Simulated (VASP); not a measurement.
# NaBeH3 (Pm-3m) in VASP: a series of runs, part 2 of 2

VASP 6.6.1. Earlier steps stand in the parts before.

## (3) Single point, LDA

This run uses another cell than the first one, of 6.61 Å³/atom.

The input, INCAR:

```
SYSTEM = NaBeH3
  PREC = Accurate
  ENCUT = 600
  EDIFF = 1E-6
  ISMEAR = 0
  SIGMA = 0.01
  LREAL = .FALSE.
  LASPH = .TRUE.
  NELM = 120
  ALGO = Normal
  ISIF = 2
  LWAVE = .FALSE.
  LCHARG = .FALSE.
  GGA = CA
  NBANDS = 14
  GGA_COMPAT = .FALSE.
```

The input, KPOINTS:

```
regular mesh
0
G
  6 6 6
  0 0 0
```

The input, POSCAR:

```
NaBeH3
1.0
    3.2087159007      0.0000000000      0.0000000000
    0.0000000000      3.2087159007      0.0000000000
    0.0000000000      0.0000000000      3.2087159007
Na Be H
1 1 3
Direct
    0.5000000000      0.5000000000      0.5000000000
    0.0000000000      0.0000000000      0.0000000000
    0.5000000000      0.0000000000      0.0000000000
    0.0000000000      0.5000000000      0.0000000000
    0.0000000000      0.0000000000      0.5000000000
```

Potentials or basis: VASP PAW LDA potentials, release 64 (Na_pv, Be, H).

Launch:

```
> cat potpaw_LDA.64/Na_pv/POTCAR potpaw_LDA.64/Be/POTCAR potpaw_LDA.64/H/POTCAR > POTCAR
> mpirun -np 1 vasp_std > vasp.out
```

OUTCAR:

```text
SYSTEM = NaBeH3
   PREC = Accurate
   ENCUT = 600
   EDIFF = 1E-6
   ISMEAR = 0
   LREAL = .FALSE.
   LASPH = .TRUE.
   NELM = 120
   ISIF = 2
   GGA = CA

 ion  position               nearest neighbor table
   1  0.500  0.500  0.500-
   2  0.000  0.000  0.000-   3 1.60   4 1.60   5 1.60   5 1.60   4 1.60   3 1.60
   3  0.500  0.000  0.000-   2 1.60   2 1.60
   4  0.000  0.500  0.000-   2 1.60   2 1.60
   5  0.000  0.000  0.500-   2 1.60   2 1.60

  LATTYP: Found a simple cubic cell.
 ALAT       =     3.2087159007

  Lattice vectors:

 A1 = (   3.2087159007,   0.0000000000,   0.0000000000)
 A2 = (   0.0000000000,   3.2087159007,   0.0000000000)
 A3 = (   0.0000000000,   0.0000000000,   3.2087159007)

Analysis of symmetry for initial positions (statically):
=====================================================================
 Subroutine PRICEL returns:
 Original cell was already a primitive cell.

 Routine SETGRP: Setting up the symmetry group for a
 simple cubic supercell.

[... 184 lines left out ...]
      8       6.4792      0.00000
      9       6.4792      0.00000
     10      14.0652      0.00000
     11      18.8817      0.00000
     12      18.8817      0.00000
     13      20.5865      0.00000
     14      20.5865      0.00000
[... 309 lines left out ...]
      1     -20.6742      2.00000
      2     -20.6742      2.00000
      3     -20.6742      2.00000
      4      -1.5850      2.00000
      5      -1.5850      2.00000
      6      -1.5850      2.00000
      7       4.5394      0.00000
      8       7.5350      0.00000
      9       7.5350      0.00000
     10       7.5350      0.00000
     11      14.1590      0.00000
     12      21.1790      0.00000
     13      21.1790      0.00000
     14      21.1790      0.00000

------------------------ aborting loop because EDIFF is reached ----------------------------------------

  FORCE on cell =-STRESS in cart. coord.  units (eV):
  Direction    XX          YY          ZZ          XY          YZ          ZX
  --------------------------------------------------------------------------------------
  -------------------------------------------------------------------------------------
  Total        1.0620887      1.0620887      1.0620887      0.0000000     -0.0000000      0.0000000
  in kB       51.5083439     51.5083439     51.5083439      0.0000000     -0.0000000      0.0000000
  external PRESSURE =      51.5083439 kB  Pullay stress =       0.0000000 kB

 VOLUME and BASIS-vectors are now :
 -----------------------------------------------------------------------------
  energy-cutoff  :      600.00
  volume of cell :       33.04
      direct lattice vectors                 reciprocal lattice vectors
     3.208715901  0.000000000  0.000000000     0.311651150  0.000000000  0.000000000
     0.000000000  3.208715901  0.000000000     0.000000000  0.311651150  0.000000000
     0.000000000  0.000000000  3.208715901     0.000000000  0.000000000  0.311651150

 POSITION                                       TOTAL-FORCE (eV/Angst)
 -----------------------------------------------------------------------------------
      1.60436      1.60436      1.60436         0.000000      0.000000      0.000000
      0.00000      0.00000      0.00000         0.000000      0.000000      0.000000
      1.60436      0.00000      0.00000         0.000000      0.000000      0.000000
      0.00000      1.60436      0.00000         0.000000      0.000000      0.000000
      0.00000      0.00000      1.60436         0.000000      0.000000      0.000000
 -----------------------------------------------------------------------------------
    total drift:                                0.000000      0.000000      0.000000

  FREE ENERGIE OF THE ION-ELECTRON SYSTEM (eV)
  ---------------------------------------------------
  free  energy   TOTEN  =       -16.6553085427 eV

  energy  without entropy=      -16.6553085427  energy(sigma->0) =      -16.65530854
```

OSZICAR:

```text
N       E                     dE             d eps       ncg     rms          rms(c)
DAV:   1     0.626564249692E+02    0.62656E+02   -0.71229E+03   566   0.107E+03
DAV:   2    -0.144044049308E+02   -0.77061E+02   -0.73180E+02   608   0.279E+02
DAV:   3    -0.175926604052E+02   -0.31883E+01   -0.31794E+01   692   0.489E+01
DAV:   4    -0.176148028170E+02   -0.22142E-01   -0.22140E-01   656   0.429E+00
DAV:   5    -0.176149544984E+02   -0.15168E-03   -0.15168E-03   680   0.359E-01    0.494E+00
DAV:   6    -0.169586440071E+02    0.65631E+00   -0.22459E-01   794   0.587E+00    0.267E+00
DAV:   7    -0.166571172004E+02    0.30153E+00   -0.38664E-01   782   0.540E+00    0.379E-01
DAV:   8    -0.166557214471E+02    0.13958E-02   -0.18254E-02   698   0.167E+00    0.114E-01
DAV:   9    -0.166553427751E+02    0.37867E-03   -0.87734E-04   752   0.422E-01    0.407E-02
DAV:  10    -0.166553107308E+02    0.32044E-04   -0.96488E-05   722   0.786E-02    0.801E-03
DAV:  11    -0.166553086779E+02    0.20529E-05   -0.23468E-06   674   0.171E-02    0.314E-03
DAV:  12    -0.166553085427E+02    0.13524E-06   -0.32331E-07   370   0.351E-03
   1 F= -.16655309E+02 E0= -.16655309E+02  d E =-.110164E-65
```

stdout:

```text
POSCAR found type information on POSCAR NaBeH
 POSCAR found :  3 types and       5 ions
 scaLAPACK will be used
 LDA part: xc-table for (Slater(with rela. corr.)+CA(PZ))
 , standard interpolation
 POSCAR, INCAR and KPOINTS ok, starting setup
 FFT: planning ... GRIDC
 FFT: planning ... GRID_SOFT
 FFT: planning ... GRID
 WAVECAR not read
 entering main loop
```

Wall time 24 s (1 thread of Intel Xeon 8481C, shared host); peak memory 0.14 GiB.

What came out:

```yaml
Free_energy: -16.6553 eV
Pressure: 5.2 GPa
Band_gap_on_the_k_mesh: 0.98 eV (least direct gap 3.77 eV)
```

Levels at points of the mesh, in eV from the valence-band top:
```tsv
k point	band 2	band 3	band 4	band 5	band 6	band 7	band 8	band 9	band 10	band 11
(0.00, 0.00, 0.00)	-24.16	-24.16	-10.74	-0.86	-0.86	2.92	2.92	2.92	10.50	15.32
(0.50, 0.00, 0.00)	-24.15	-24.15	-8.22	-7.03	0.00	3.95	3.95	8.68	9.46	10.82
(0.50, 0.50, 0.00)	-24.26	-24.14	-5.79	-5.79	-5.72	2.22	5.36	8.30	10.43	10.43
(0.50, 0.50, 0.50)	-24.24	-24.24	-5.15	-5.15	-5.15	0.98	3.97	3.97	3.97	10.60
```

Caveat: the cell stands under pressure.
